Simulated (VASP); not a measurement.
Input of a VASP 6.6.1 run:

File INCAR:

```
SYSTEM = BN
ALGO = Normal ; EDIFF = 1E-7
EDIFFG = -0.01 ; ENCUT = 600
GGA = PE ; GGA_COMPAT = .FALSE.
IBRION = 2 ; ISIF = 3
ISMEAR = 0 ; LASPH = .TRUE.
LCHARG = .FALSE. ; LREAL = .FALSE.
LWAVE = .FALSE. ; NELM = 120
NELMIN = 4 ; NSW = 80
PREC = Accurate ; SIGMA = 0.1
```

File KPOINTS:

```
k-points
0
G
  11 11 11
  0 0 0
```

POSCAR

```
BN
1.0
    0.0000000000      1.8075000000      1.8075000000
    1.8075000000      0.0000000000      1.8075000000
    1.8075000000      1.8075000000      0.0000000000
B N
1 1
Direct
    0.0000000000      0.0000000000      0.0000000000
    0.2500000000      0.2500000000      0.2500000000
```

Potentials or basis: VASP PAW PBE potentials, release 64 (B, N).

Launch:

```console
$ cat potpaw_PBE.64/B/POTCAR potpaw_PBE.64/N/POTCAR > POTCAR
$ mpirun -np 1 vasp_std > vasp.out
```

Problem. Predict the space group after relaxing (to 0.1 Å).

Solution. F-43m (No. 216).

Problem. What does it give for the relaxed volume?

Solution. 5.95 Å³/atom.

Problem. Predict the band gap on the k mesh.

Solution. 4.55 eV (least direct gap 8.78 eV).

Problem. Predict the relaxed cell.

Solution. a = 2.563 Å, b = 2.563 Å, c = 2.563 Å, α = 60.00°, β = 60.00°, γ = 60.00°.

The path:
```csv
step,energy change (eV),largest force (eV/Å),pressure (GPa),volume (Å³)
1,0.0000,0.0000,3.01,11.81
2,0.0000,0.0000,-2.96,12.00
3,-0.0009,0.0000,0.01,11.90
```

Caveat: an odd mesh through Γ misses points on the zone boundary, where band edges can lie. PBE usually gives volumes a little too large and moduli too small.

Time and hardware: the PBE cell relaxation behind this (2 atoms in its input) took 8.7 s (wall time) on one MPI rank of Intel Xeon 8481C. The host was shared with other jobs.
